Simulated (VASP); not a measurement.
# Ni (Fm-3m) in VASP: further runs

Ni is run at these levels: LDA; tasks: single point.

Everything below comes from runs of VASP 6.6.1. Logs are shortened: lines on timing, memory, paths and dates and some standing lists are left out, and cuts for length are marked.

## (1) The cell of the first run

It takes space group Fm-3m (No. 225, cubic). Conventional cell: a = 3.524 Å, b = 3.524 Å, c = 3.524 Å, α = 90.00°, β = 90.00°, γ = 90.00°. Ni (site symmetry m-3m) has 12 Ni at 2.49 Å within 3.3 Å.

## (2) Single point, LDA

The input, INCAR:

```
PREC = Accurate
ENCUT = 520
EDIFF = 1E-6
ISMEAR = -1
SIGMA = 0.1
LREAL = F
LASPH = T
NELM = 100
ALGO = Normal
ISIF = 2
LWAVE = F
LCHARG = F
NBANDS = 28
```

The input, KPOINTS:

```
regular mesh
0
Gamma
  9 9 9
```

The input, POSCAR:

```
Ni
1.0
    3.5238700000      0.0000000000      0.0000000000
    0.0000000000      3.5238700000      0.0000000000
    0.0000000000      0.0000000000      3.5238700000
Ni
4
Direct
    0.0000000000      0.0000000000      0.0000000000
    0.5000000000      0.5000000000      0.0000000000
    0.5000000000      0.0000000000      0.5000000000
    0.0000000000      0.5000000000      0.5000000000
```

Potentials or basis: VASP PAW LDA potentials, release 64 (Ni).

Started as:

```bash
cat potpaw_LDA.64/Ni/POTCAR > POTCAR
mpirun -np 1 vasp_std > vasp.out
```

OUTCAR:

```text
PREC = Accurate
   ENCUT = 520
   EDIFF = 1E-6
   ISMEAR = -1
   LREAL = F
   LASPH = T
   NELM = 100
   ISIF = 2

 ion  position               nearest neighbor table
   1  0.000  0.000  0.000-   2 2.49   3 2.49   4 2.49   3 2.49   4 2.49   2 2.49   4 2.49   4 2.49
                             2 2.49   3 2.49   3 2.49   2 2.49
   2  0.500  0.500  0.000-   1 2.49   3 2.49   4 2.49   3 2.49   4 2.49   1 2.49   3 2.49   3 2.49
                             1 2.49   4 2.49   4 2.49   1 2.49
   3  0.500  0.000  0.500-   1 2.49   2 2.49   4 2.49   1 2.49   2 2.49   2 2.49   4 2.49   2 2.49
                             1 2.49   4 2.49   1 2.49   4 2.49
   4  0.000  0.500  0.500-   1 2.49   2 2.49   3 2.49   1 2.49   2 2.49   1 2.49   3 2.49   1 2.49
                             2 2.49   3 2.49   2 2.49   3 2.49

  LATTYP: Found a simple cubic cell.
 ALAT       =     3.5238700000

  Lattice vectors:

 A1 = (   3.5238700000,   0.0000000000,   0.0000000000)
 A2 = (   0.0000000000,   3.5238700000,   0.0000000000)
 A3 = (   0.0000000000,   0.0000000000,   3.5238700000)

Analysis of symmetry for initial positions (statically):
=====================================================================
 Subroutine PRICEL returns following result:

  LATTYP: Found a face centered cubic cell.
 ALAT       =     3.5238700000

  Lattice vectors:

 A1 = (   1.7619350000,  -1.7619350000,   0.0000000000)
 A2 = (   1.7619350000,   0.0000000000,   1.7619350000)
 A3 = (   0.0000000000,  -1.7619350000,   1.7619350000)

   4 primitive cells build up your supercell.

 Routine SETGRP: Setting up the symmetry group for a
 simple cubic supercell.

 Subroutine GETGRP returns: Found 48 space group operations
 (whereof 48 operations were pure point group operations)
 out of a pool of 48 trial point group operations.

The static configuration has the point symmetry O_h .

Analysis of symmetry for dynamics (positions and initial velocities):
=====================================================================
 Subroutine PRICEL returns following result:

  LATTYP: Found a face centered cubic cell.
 ALAT       =     3.5238700000

  Lattice vectors:

 A1 = (   1.7619350000,  -1.7619350000,   0.0000000000)
 A2 = (   1.7619350000,   0.0000000000,   1.7619350000)
 A3 = (   0.0000000000,  -1.7619350000,   1.7619350000)

   4 primitive cells build up your supercell.

 Routine SETGRP: Setting up the symmetry group for a
 simple cubic supercell.

 Subroutine GETGRP returns: Found 48 space group operations
 (whereof 48 operations were pure point group operations)
 out of a pool of 48 trial point group operations.

The dynamic configuration has the point symmetry O_h .

 Subroutine INISYM returns: Found 48 space group operations
 (whereof 48 operations are pure point group operations),
 and found     4 'primitive' translations

----------------------------------------------------------------------------------------

                                     Primitive cell

  volume of cell :      10.9396

  direct lattice vectors                    reciprocal lattice vectors
     1.761935000 -1.761935000  0.000000000     0.283778914 -0.283778914 -0.283778914
     1.761935000  0.000000000  1.761935000     0.283778914  0.283778914  0.283778914
     0.000000000 -1.761935000  1.761935000    -0.283778914 -0.283778914  0.283778914

  length of vectors
     2.491752373  2.491752373  2.491752373     0.491519496  0.491519496  0.491519496

  position of ions in fractional coordinates (direct lattice)
     0.000000000  0.000000000  0.000000000

  ion indices of the primitive-cell ions
   primitive index   ion index
                 1           1

----------------------------------------------------------------------------------------

 KPOINTS: regular mesh

Automatic generation of k-mesh.
 Grid dimensions read from file:
 generate k-points for:    9    9    9

 Generating k-lattice:

  Cartesian coordinates                     Fractional coordinates (reciprocal lattice)
     0.031530990  0.000000000  0.000000000     0.111111111  0.000000000  0.000000000
     0.000000000  0.031530990  0.000000000     0.000000000  0.111111111  0.000000000
     0.000000000  0.000000000  0.031530990     0.000000000  0.000000000  0.111111111

  Length of vectors
     0.031530990  0.031530990  0.031530990

  Shift w.r.t. Gamma in fractional coordinates (k-lattice)
     0.000000000  0.000000000  0.000000000

 Subroutine IBZKPT returns following result:
 ===========================================

 Found     35 irreducible k-points:

 Following reciprocal coordinates:
            Coordinates               Weight
  0.000000  0.000000  0.000000      1.000000
  0.111111  0.000000  0.000000      6.000000
  0.222222  0.000000  0.000000      6.000000
  0.333333  0.000000  0.000000      6.000000
  0.444444  0.000000  0.000000      6.000000
  0.111111  0.111111  0.000000     12.000000
[... 16 lines left out ...]
  0.333333  0.333333  0.111111     24.000000
  0.444444  0.333333  0.111111     48.000000
 [... further k-points ...]
   k-points           NKPTS =     35   k-points in BZ     NKDIM =     35   number of bands    NBANDS=     28
   number of dos      NEDOS =    301   number of ions     NIONS =      4
   total plane-waves  NPLWV =  21952
   dimension x,y,z NGX =    28 NGY =   28 NGZ =   28
   dimension x,y,z NGXF=    56 NGYF=   56 NGZF=   56
   ions per type =               4
   NGX,Y,Z   is equivalent  to a cutoff of  13.21, 13.21, 13.21 a.u.
   NGXF,Y,Z  is equivalent  to a cutoff of  26.42, 26.42, 26.42 a.u.
 SYSTEM =  unknown system
   PREC   = accura    normal or accurate (medium, high low for compatibility)
   ISTART =      0    job   : 0-new  1-cont  2-samecut
   ICHARG =      2    charge: 1-file 2-atom 10-const
   ISPIN  =      1    spin polarized calculation?
   LNONCOLLINEAR =      F non collinear calculations
   LSORBIT =      F    spin-orbit coupling
   LASPH  =      T    aspherical Exc in radial PAW
   ENCUT  =  520.0 eV  38.22 Ry    6.18 a.u.   6.55  6.55  6.55*2*pi/ulx,y,z
   NELM   =    100;   NELMIN=  2; NELMDL= -5     # of ELM steps
   EDIFF  = 0.1E-05   stopping-criterion for ELM
   LREAL  =      F    real-space projection
   EDIFFG = 0.1E-04   stopping-criterion for IOM
   NSW    =      0    number of steps for IOM
   IBRION =     -1    ionic relax: 0-MD 1-quasi-New 2-CG
   NFREE  =      0    steps in history (QN), initial steepest desc. (CG)
   ISIF   =      2    stress and relaxation
   ISYM   =      2    0-nonsym 1-usesym 2-fastsym
   POTIM  = 0.5000    time-step for ionic-motion
   TEBEG  =    0.0;   TEEND  =   0.0 temperature during run
   PSTRESS=    0.0 pullay stress
   NELECT =      40.0000    total number of electrons
   NUPDOWN=      -1.0000    fix difference up-down
   EMIN   =  10.00;   EMAX   =-10.00  energy-range for DOS
   EFERMI =   0.00;   METHOD = LEGACY
   ISMEAR =    -1;   SIGMA  =   0.10  broadening in eV -4-tet -1-fermi 0-gaus
   EFERMI_NEDOS =   21; number of points for ismear=-14 and -15
   IALGO  =     38    algorithm
   IMIX   =      4    mixing-type and parameters
     AMIX     =   0.40;   BMIX     =  1.00
     AMIX_MAG =   1.60;   BMIX_MAG =  1.00
  volume/ion in A,a.u.               =      10.94        73.82
  Fermi-wavevector in a.u.,A,eV,Ry     =   1.588821  3.002436 34.345893  2.524352
  Thomas-Fermi vector in A             =   2.687765
   LORBIT       =      0    0 simple, 1 ext, 2 COOP (PROOUT), +10 PAW based schemes
   GGA     = CA    functional components
   LHFCALC =     F    Hartree Fock is set to
   AEXX    =    0.0000 exact exchange contribution
   IVDW    =     0    specifies the selected vdW correction
   LEPSILON=     F    determine dielectric tensor
   LRPA    =     F    only Hartree local field effects (RPA)
 non-spin polarized calculation
  energy-cutoff  :      520.00
  volume of cell :       43.76
 maximum number of plane-waves:      1197
 NGX is ok and might be reduce to    28
   NGX = 13   NGY = 13   NGZ = 13

 number of electron      39.9999974 magnetization

 Free energy of the ion-electron system (eV)
  ---------------------------------------------------
  ext. energy  EPLUGINS =         0.00000000
  ---------------------------------------------------
  free energy    TOTEN  =       -26.13447502 eV

  energy without entropy =      -25.78175191  energy(sigma->0) =      -25.95811346

 E-fermi :   8.8203     XC(G=0): -13.5790

 val. band max:        8.8148288333   @ k =   0.4444   0.1111   0.1111
 cond. band min:       8.8278158837   @ k =   0.3333   0.1111   0.1111
 fundamental gap:      0.0129870504
 Fermi energy:         8.8202926319

 k-point     1 :       0.0000    0.0000    0.0000
  band No.  band energies     occupation
      1       0.0220      2.00000
      2       4.5630      2.00000
      3       4.5630      2.00000
      4       4.5630      2.00000
      5       5.1215      2.00000
      6       5.1215      2.00000
[... 20 lines left out ...]
     27      18.3153      0.00000
     28      23.7019      0.00000

 k-point     2 :       0.1111    0.0000    0.0000
  band No.  band energies     occupation
      1       0.1825      2.00000
      2       4.5662      2.00000
      3       4.6476      2.00000
      4       4.6476      2.00000
      5       5.1720      2.00000
      6       5.1755      2.00000
[... 20 lines left out ...]
     27      19.3765      0.00000
     28      22.8470      0.00000

 k-point     3 :       0.2222    0.0000    0.0000
  band No.  band energies     occupation
      1       0.6561      2.00000
      2       4.5154      2.00000
      3       4.8802      2.00000
      4       4.8802      2.00000
      5       5.3185      2.00000
      6       5.3384      2.00000
[... 20 lines left out ...]
     27      21.1749      0.00000
     28      21.1749      0.00000

 k-point     4 :       0.3333    0.0000    0.0000
  band No.  band energies     occupation
      1       1.4145      2.00000
      2       4.2033      2.00000
      3       5.1891      2.00000
      4       5.1891      2.00000
      5       5.5471      2.00000
      6       5.6134      2.00000
[... 578 lines left out ...]
     27      21.2575      0.00000
     28      22.2016      0.00000

 k-point    23 :       0.3333    0.3333    0.1111
  band No.  band energies     occupation
      1       2.7723      2.00000
      2       5.0266      2.00000
      3       5.0266      2.00000
      4       5.5095      2.00000
      5       5.8611      2.00000
      6       5.9492      2.00000
[... 20 lines left out ...]
     27      19.3129      0.00000
     28      21.0850      0.00000

 k-point    24 :       0.4444    0.3333    0.1111
  band No.  band energies     occupation
      1       3.5829      2.00000
      2       4.4063      2.00000
      3       5.3314      2.00000
      4       5.4898      2.00000
      5       6.0512      2.00000
      6       6.1320      2.00000
[... 20 lines left out ...]
     27      20.4243      0.00000
     28      21.7549      0.00000

 [... further k-points ...]

------------------------ aborting loop because EDIFF is reached ----------------------------------------

  FORCE on cell =-STRESS in cart. coord.  units (eV):
  Direction    XX          YY          ZZ          XY          YZ          ZX
  --------------------------------------------------------------------------------------
  -------------------------------------------------------------------------------------
  Total       -4.9578070     -4.9578070     -4.9578070      0.0000000      0.0000000     -0.0000000
  in kB     -181.5267225   -181.5267225   -181.5267225      0.0000000      0.0000000     -0.0000000
  external PRESSURE =    -181.5267225 kB  Pullay stress =       0.0000000 kB

 VOLUME and BASIS-vectors are now :
 -----------------------------------------------------------------------------
  energy-cutoff  :      520.00
  volume of cell :       43.76
      direct lattice vectors                 reciprocal lattice vectors
     3.523870000  0.000000000  0.000000000     0.283778914  0.000000000  0.000000000
     0.000000000  3.523870000  0.000000000     0.000000000  0.283778914  0.000000000
     0.000000000  0.000000000  3.523870000     0.000000000  0.000000000  0.283778914

 POSITION                                       TOTAL-FORCE (eV/Angst)
 -----------------------------------------------------------------------------------
      0.00000      0.00000      0.00000         0.000000     -0.000000      0.000000
      1.76194      1.76194      0.00000        -0.000000      0.000000     -0.000000
      1.76194      0.00000      1.76194         0.000000     -0.000000     -0.000000
      0.00000      1.76194      1.76194         0.000000     -0.000000     -0.000000
 -----------------------------------------------------------------------------------
    total drift:                                0.000000      0.000000      0.000000

  FREE ENERGIE OF THE ION-ELECTRON SYSTEM (eV)
  ---------------------------------------------------
  free  energy   TOTEN  =       -26.1344750174 eV

  energy  without entropy=      -25.7817519097  energy(sigma->0) =      -25.95811346
```

It took 32 s on 1 thread of Intel Xeon Platinum 8375C at 2.90GHz (Ice Lake), shared host; peak memory 0.15 GiB.

What came out:

| Item | Value |
| --- | --- |
| Free energy | -26.1345 eV |
| Pressure | -18.2 GPa |
| Band gap on the k mesh | zero (bands 20 and 21 overlap by 0.35 eV) |

Caveat: the cell stands under tension; the run has no spin polarisation. Spin polarisation is off, so any magnetic state and its effect on volume and gap are missing.

## (3) Single point, LDA, collinear spin, ferromagnetic start

The input, INCAR:

```
SYSTEM = Ni
  ALGO = Normal
  EDIFF = 1E-6
  ENCUT = 520
  ISIF = 2
  ISMEAR = -1
  ISPIN = 2
  LASPH = .True.
  LCHARG = .False.
  LMAXMIX = 4
  LORBIT = 11
  LREAL = .False.
  LWAVE = .False.
  MAGMOM = 1.5 1.5 1.5 1.5
  NBANDS = 32
  NELM = 150
  PREC = Accurate
  SIGMA = 0.1
```

The input, KPOINTS:

```
k-points
0
Gamma
  9 9 9
  0 0 0
```

POSCAR is that of step 2.

Potentials or basis: VASP PAW LDA potentials, release 64 (Ni).

Started as:

```bash
cat potpaw_LDA.64/Ni/POTCAR > POTCAR
mpirun -np 1 vasp_std > vasp.out
```

It took 85 s on 1 thread of Intel Xeon Platinum 8375C at 2.90GHz (Ice Lake), shared host; peak memory 0.19 GiB.

The run converged. Its results:

```yaml
Free_energy: -26.2186 eV
Pressure: -17.5 GPa
Net_moment: 2.31 μB per cell
Site_moments: Ni +0.58 μB
Valence_electrons_inside_the_program's_atomic_spheres: Ni 9.31
```

Levels at points of the mesh, in eV from the Fermi level:
Spin up:
```
           k point  band 19  band 20  band 21  band 22  band 23  band 24
(0.00, 0.00, 0.00)    -0.32    -0.32    -0.32     2.47     2.47     2.47
```
Spin down:
| k point | band 16 | band 17 | band 18 | band 19 | band 20 | band 21 |
| --- | --- | --- | --- | --- | --- | --- |
| (0.00, 0.00, 0.00) | 0.35 | 0.35 | 0.35 | 0.35 | 0.35 | 0.35 |

Caveat: the cell stands under tension.

## (4) Single point, LDA, collinear spin, ferromagnetic start

The input, INCAR:

```
PREC = Accurate
ENCUT = 520
EDIFF = 1E-6
ISMEAR = -1
SIGMA = 0.1
LREAL = False
LASPH = True
NELM = 150
ALGO = Normal
ISIF = 2
LWAVE = False
LCHARG = False
ISPIN = 2
MAGMOM = 0.6 0.6 0.6 0.6
LORBIT = 11
LMAXMIX = 4
GGA = CA
NBANDS = 32
```

The input, KPOINTS:

```
regular mesh
0
Gamma
  9 9 9
```

POSCAR is that of step 3.

Started as:

```bash
cat potpaw_LDA.64/Ni/POTCAR > POTCAR
mpirun -np 1 vasp_std > vasp.out
```

Run time: 86 s. Hardware: 1 thread of Intel Xeon Platinum 8375C at 2.90GHz (Ice Lake), shared host; peak memory 0.19 GiB.

Results (log left out):

```
Free energy                                           : -26.2186 eV
Pressure                                              : -17.5 GPa
Net moment                                            : 2.31 μB per cell
Site moments                                          : Ni +0.58 μB
Valence electrons inside the program's atomic spheres : Ni 9.31
```

Levels at points of the mesh, in eV from the Fermi level:
Spin up:
| k point | band 18 | band 19 | band 20 | band 21 | band 22 | band 23 | band 24 | band 25 |
| --- | --- | --- | --- | --- | --- | --- | --- | --- |
| (0.00, 0.00, 0.00) | -0.32 | -0.32 | -0.32 | -0.32 | 2.47 | 2.47 | 2.47 | 9.25 |
Spin down:
```csv
k point,band 14,band 15,band 16,band 17,band 18,band 19,band 20,band 21,band 22,band 23
"(0.00, 0.00, 0.00)",0.12,0.12,0.35,0.35,0.35,0.35,0.35,0.35,2.51,2.51
```

Caveat: the cell stands under tension.
